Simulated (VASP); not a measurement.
# WO (F-43m) in VASP: further runs, part 2 of 3

VASP 6.6.1.

**3. Relaxation of cell and atoms, PBE+U, collinear spin, ferromagnetic start**

This run uses another cell than the first one, of 14.04 Å³/atom, 0.847 times its volume.

INCAR

```
SYSTEM = WO
  ALGO = Normal
  EDIFF = 1E-7
  EDIFFG = -0.01
  ENCUT = 600
  GGA = PE
  IBRION = 2
  ISIF = 3
  ISMEAR = 0
  ISPIN = 2
  LASPH = .TRUE.
  LCHARG = .FALSE.
  LDAU = .TRUE.
  LDAUJ = 0 0
  LDAUL = 2 -1
  LDAUPRINT = 1
  LDAUTYPE = 2
  LDAUU = 6.2 0
  LMAXMIX = 4
  LORBIT = 11
  LREAL = .FALSE.
  LWAVE = .FALSE.
  MAGMOM = 1.13 0
  NELM = 150
  NSW = 100
  PREC = Accurate
  SIGMA = 0.02
```

KPOINTS

```
k-points
0
G
  10 10 10
  0 0 0
```

POSCAR

```
WO
1.0
    0.0000000000      2.4125935863      2.4125935863
    2.4125935863      0.0000000000      2.4125935863
    2.4125935863      2.4125935863      0.0000000000
W O
1 1
Direct
    0.0000000000      0.0000000000      0.0000000000
    0.2500000000      0.2500000000      0.2500000000
```

Potentials or basis: VASP PAW PBE potentials, release 64 (W_sv, O).

Launch:

```
$ cat potpaw_PBE.64/W_sv/POTCAR potpaw_PBE.64/O/POTCAR > POTCAR
$ mpirun -np 1 vasp_std > vasp.out
```

OUTCAR:

```text
SYSTEM = WO
   EDIFF = 1E-7
   EDIFFG = -0.01
   ENCUT = 600
   GGA = PE
   IBRION = 2
   ISIF = 3
   ISMEAR = 0
   ISPIN = 2
   LASPH = .TRUE.
   LORBIT = 11
   LREAL = .FALSE.
   NELM = 150
   NSW = 100
   PREC = Accurate

 ion  position               nearest neighbor table
   1  0.000  0.000  0.000-   2 2.09   2 2.09   2 2.09   2 2.09
   2  0.250  0.250  0.250-   1 2.09   1 2.09   1 2.09   1 2.09

  LATTYP: Found a face centered cubic cell.
 ALAT       =     4.8251871726

  Lattice vectors:

 A1 = (   0.0000000000,   2.4125935863,   2.4125935863)
 A2 = (   2.4125935863,   0.0000000000,   2.4125935863)
 A3 = (   2.4125935863,   2.4125935863,   0.0000000000)

Analysis of symmetry for initial positions (statically):
=====================================================================
 Subroutine PRICEL returns:
 Original cell was already a primitive cell.

 Routine SETGRP: Setting up the symmetry group for a
 face centered cubic supercell.

 Subroutine GETGRP returns: Found 24 space group operations
 (whereof 24 operations were pure point group operations)
 out of a pool of 48 trial point group operations.

The static configuration has the point symmetry T_d .

Analysis of symmetry for dynamics (positions and initial velocities):
=====================================================================
 Subroutine PRICEL returns:
 Original cell was already a primitive cell.

 Routine SETGRP: Setting up the symmetry group for a
 face centered cubic supercell.

 Subroutine GETGRP returns: Found 24 space group operations
 (whereof 24 operations were pure point group operations)
 out of a pool of 48 trial point group operations.

The dynamic configuration has the point symmetry T_d .

Analysis of structural, dynamic, and magnetic symmetry:
=====================================================================
 Subroutine PRICEL returns:
 Original cell was already a primitive cell.

 Routine SETGRP: Setting up the symmetry group for a
 face centered cubic supercell.

 Subroutine GETGRP returns: Found 24 space group operations
 (whereof 24 operations were pure point group operations)
 out of a pool of 48 trial point group operations.

The overall configuration has the point symmetry T_d .

 Subroutine INISYM returns: Found 24 space group operations
 (whereof 24 operations are pure point group operations),
 and found     1 'primitive' translations

----------------------------------------------------------------------------------------

                                     Primitive cell

  volume of cell :      28.0855

  direct lattice vectors                    reciprocal lattice vectors
     0.000000000  2.412593586  2.412593586    -0.207245846  0.207245846  0.207245846
     2.412593586  0.000000000  2.412593586     0.207245846 -0.207245846  0.207245846
     2.412593586  2.412593586  0.000000000     0.207245846  0.207245846 -0.207245846
[... 116 lines left out ...]
   IVDW    =     0    specifies the selected vdW correction
   LEPSILON=     F    determine dielectric tensor
   LRPA    =     F    only Hartree local field effects (RPA)
 conjugate gradient relaxation of ions
 spin polarized calculation
 Gauss-broadening in eV      SIGMA  =   0.02
  energy-cutoff  :      600.00
  volume of cell :       28.09
 maximum number of plane-waves:       960
   NGX = 13   NGY = 13   NGZ = 13

--------------------------------------- Ionic step        1  -------------------------------------------

 number of electron      19.9999997 magnetization       1.9999538

 Free energy of the ion-electron system (eV)
  ---------------------------------------------------
  ext. energy  EPLUGINS =         0.00000000
  ---------------------------------------------------
  free energy    TOTEN  =       -12.97247420 eV

  energy without entropy =      -12.97247420  energy(sigma->0) =      -12.97247420

------------------------ aborting loop because EDIFF is reached ----------------------------------------

  FORCE on cell =-STRESS in cart. coord.  units (eV):
  Direction    XX          YY          ZZ          XY          YZ          ZX
  --------------------------------------------------------------------------------------
  -------------------------------------------------------------------------------------
  Total        1.0090046      1.0090046      1.0090046      0.0000000     -0.0000000      0.0000000
  in kB       57.5600577     57.5600577     57.5600577      0.0000000     -0.0000000      0.0000000
  external PRESSURE =      57.5600577 kB  Pullay stress =       0.0000000 kB
[... 53 lines left out ...]
  FREE ENERGIE OF THE ION-ELECTRON SYSTEM (eV)
  ---------------------------------------------------
  free  energy   TOTEN  =       -12.9553511116 eV

  energy  without entropy=      -12.9553511116  energy(sigma->0) =      -12.95535111

atom =   1  type =  1  l = 2

 onsite density matrix

spin component  1

  0.2562  0.0000 -0.0000  0.0000 -0.0000
  0.0000  0.2562 -0.0000  0.0000  0.0000
 -0.0000 -0.0000  0.8152  0.0000 -0.0000
  0.0000  0.0000  0.0000  0.2562 -0.0000
 -0.0000  0.0000 -0.0000 -0.0000  0.8152

spin component  2

  0.2055  0.0000 -0.0000  0.0000  0.0000
  0.0000  0.2055 -0.0000  0.0000  0.0000
 -0.0000 -0.0000  0.0398  0.0000 -0.0000
  0.0000  0.0000  0.0000  0.2055 -0.0000
  0.0000  0.0000 -0.0000 -0.0000  0.0398

 occupancies and eigenvectors

  o =  0.0398  v =  0.0000  0.0000  0.0000  0.0000  0.0000  0.0000 -0.0000  0.1099  0.0000  0.9939      0.0000  0.0000  0.0000  0.0000  0.0000  0.0000  0.0000  0.0000  0.0000  0.0000
  o =  0.0398  v =  0.0000  0.0000  0.0000  0.0000  0.0000  0.0000 -0.0000 -0.9939 -0.0000  0.1099      0.0000  0.0000  0.0000  0.0000  0.0000  0.0000  0.0000  0.0000  0.0000  0.0000
  o =  0.2055  v =  0.0000  0.0000  0.0000  0.0000  0.0000  0.0000  0.9971  0.0000  0.0758  0.0000      0.0000  0.0000  0.0000  0.0000  0.0000  0.0000  0.0000  0.0000  0.0000  0.0000
  o =  0.2055  v =  0.0000  0.0000  0.0000  0.0000  0.0000  0.0000 -0.0758 -0.0000  0.9971 -0.0000      0.0000  0.0000  0.0000  0.0000  0.0000  0.0000  0.0000  0.0000  0.0000  0.0000
  o =  0.2055  v =  0.0000  0.0000  0.0000  0.0000  0.0000  1.0000  0.0000  0.0000  0.0000  0.0000      0.0000  0.0000  0.0000  0.0000  0.0000  0.0000  0.0000  0.0000  0.0000  0.0000
  o =  0.2562  v =  0.0000  0.9906 -0.0000 -0.1365 -0.0000  0.0000  0.0000  0.0000  0.0000  0.0000      0.0000  0.0000  0.0000  0.0000  0.0000  0.0000  0.0000  0.0000  0.0000  0.0000
  o =  0.2562  v =  0.0000 -0.1365  0.0000 -0.9906 -0.0000  0.0000  0.0000  0.0000  0.0000  0.0000      0.0000  0.0000  0.0000  0.0000  0.0000  0.0000  0.0000  0.0000  0.0000  0.0000
  o =  0.2562  v =  1.0000  0.0000  0.0000  0.0000  0.0000  0.0000  0.0000  0.0000  0.0000  0.0000      0.0000  0.0000  0.0000  0.0000  0.0000  0.0000  0.0000  0.0000  0.0000  0.0000
  o =  0.8152  v =  0.0000  0.0000  0.9954  0.0000  0.0956  0.0000  0.0000  0.0000  0.0000  0.0000      0.0000  0.0000  0.0000  0.0000  0.0000  0.0000  0.0000  0.0000  0.0000  0.0000
  o =  0.8152  v =  0.0000  0.0000 -0.0956 -0.0000  0.9954  0.0000  0.0000  0.0000  0.0000  0.0000      0.0000  0.0000  0.0000  0.0000  0.0000  0.0000  0.0000  0.0000  0.0000  0.0000

--------------------------------------- Ionic step        3  -------------------------------------------

 number of electron      20.0000003 magnetization       2.0000000

 Free energy of the ion-electron system (eV)
  ---------------------------------------------------
  ext. energy  EPLUGINS =         0.00000000
  ---------------------------------------------------
  free energy    TOTEN  =       -12.98666302 eV

  energy without entropy =      -12.98666302  energy(sigma->0) =      -12.98666302

 E-fermi :   8.5831     XC(G=0): -11.6882

 val. band max:        8.2672508296   @ k =   0.3000   0.3000   0.0000
 cond. band min:       8.9361357032   @ k =   0.2000   0.2000   0.0000
 fundamental gap:      0.6688848736
 Fermi energy:         8.5830907613

 spin component 1

 k-point     1 :       0.0000    0.0000    0.0000
  band No.  band energies     occupation
      1     -68.1959      1.00000
      2     -32.3801      1.00000
      3     -32.3801      1.00000
      4     -32.3800      1.00000
      5     -13.2718      1.00000
      6       0.5727      1.00000
      7       0.5727      1.00000
      8       0.5727      1.00000
      9       4.7269      1.00000
     10       4.7272      1.00000
     11       4.7328      1.00000
     12      11.5839      0.00000
[... 882 lines left out ...]
  FREE ENERGIE OF THE ION-ELECTRON SYSTEM (eV)
  ---------------------------------------------------
  free  energy   TOTEN  =       -12.9866630170 eV

  energy  without entropy=      -12.9866630170  energy(sigma->0) =      -12.98666302

 reached required accuracy - stopping structural energy minimisation

 total charge

# of ion       s       p       d       tot
------------------------------------------
    1        2.285   6.237   3.054  11.576
    2        1.565   3.516   0.000   5.081
--------------------------------------------------
tot          3.850   9.752   3.054  16.656

 magnetization (x)

# of ion       s       p       d       tot
------------------------------------------
    1        0.025   0.013   1.688   1.726
    2       -0.000   0.030   0.000   0.030
--------------------------------------------------
tot          0.025   0.043   1.688   1.756
```

CONTCAR:

```text
WO
   1.00000000000000
     0.0000000000000000    2.4358845843322694    2.4358845843322694
     2.4358845843322694   -0.0000000000000000    2.4358845843322694
     2.4358845843322694    2.4358845843322694    0.0000000000000000
  W               O
     1     1
Direct
     0.0000000000000000    0.0000000000000000    0.0000000000000000
     0.2500000000000000    0.2500000000000000    0.2500000000000000

  0.00000000E+00  0.00000000E+00  0.00000000E+00
  0.00000000E+00  0.00000000E+00  0.00000000E+00
```

Run time: 3.2 min. Hardware: 1 thread of Intel Xeon 8259CL, shared host; peak memory 0.21 GiB.

What came out:

```yaml
Free_energy: -12.9867 eV
Relaxed_volume: 14.45 Å³/atom
Relaxed_cell: a = 3.445 Å, b = 3.445 Å, c = 3.445 Å, α = 60.00°, β = 60.00°, γ = 60.00°
Space_group_after_relaxing_to_0.05_Å: F-43m (No. 216)
Energy_gained_by_relaxing: 7.1 meV/atom
Ionic_steps: 3
Pressure_after_relaxing: -0.1 GPa
Band_gap_on_the_k_mesh: 0.67 eV, indirect (least direct gap 1.10 eV)
Net_moment: 2.00 μB per cell
Site_moments: W +1.73; O +0.03 μB
Valence_electrons_inside_the_program's_atomic_spheres: W 11.58; O 5.08
```

Step by step:
```csv
step,energy change (eV),largest force (eV/Å),pressure (GPa),volume (Å³)
1,0.0000,0.0000,5.76,28.09
2,0.0171,0.0000,-7.47,30.19
3,-0.0142,0.0000,-0.06,28.91
```

Final structure:
```
CELL_PARAMETERS angstrom
0.00000 2.43588 2.43588
2.43588 0.00000 2.43588
2.43588 2.43588 0.00000
ATOMIC_POSITIONS crystal
W 0.00000 0.00000 0.00000
O 0.25000 0.25000 0.25000
```

Levels at points of the mesh, in eV from the valence-band top:
Spin up:
| k point | band 8 | band 9 | band 10 | band 11 | band 12 | band 13 | band 14 | band 15 |
| --- | --- | --- | --- | --- | --- | --- | --- | --- |
| (0.00, 0.00, 0.00) | -7.69 | -3.54 | -3.54 | -3.53 | 3.32 | 3.32 | 3.32 | 11.60 |
| (0.50, 0.00, 0.00) | -7.58 | -2.80 | -2.80 | -0.76 | 2.10 | 2.35 | 2.35 | 5.89 |
| (0.50, 0.50, 0.00) | -6.50 | -2.59 | -2.53 | -2.48 | 1.95 | 1.95 | 6.44 | 6.59 |
Spin down:
```tsv
k point	band 6	band 7	band 8	band 9	band 10	band 11	band 12	band 13
(0.00, 0.00, 0.00)	-7.34	-7.34	-7.34	-2.93	2.55	2.55	4.13	4.13
(0.50, 0.00, 0.00)	-7.84	-6.87	-6.87	-0.13	2.55	2.55	2.99	3.40
(0.50, 0.50, 0.00)	-8.29	-6.30	-6.30	-1.87	1.35	3.05	3.05	4.08
```

Eigenvalues of the final occupation matrices:
```
    site  spin  trace               eigenvalues
site 1 d     1   2.40  0.26 0.26 0.26 0.82 0.82
site 1 d     2   0.70  0.04 0.04 0.21 0.21 0.21
```

Caveat: spin-orbit coupling is left out, which moves the levels of the heavy elements.

(Continued in part 3 of 3.)
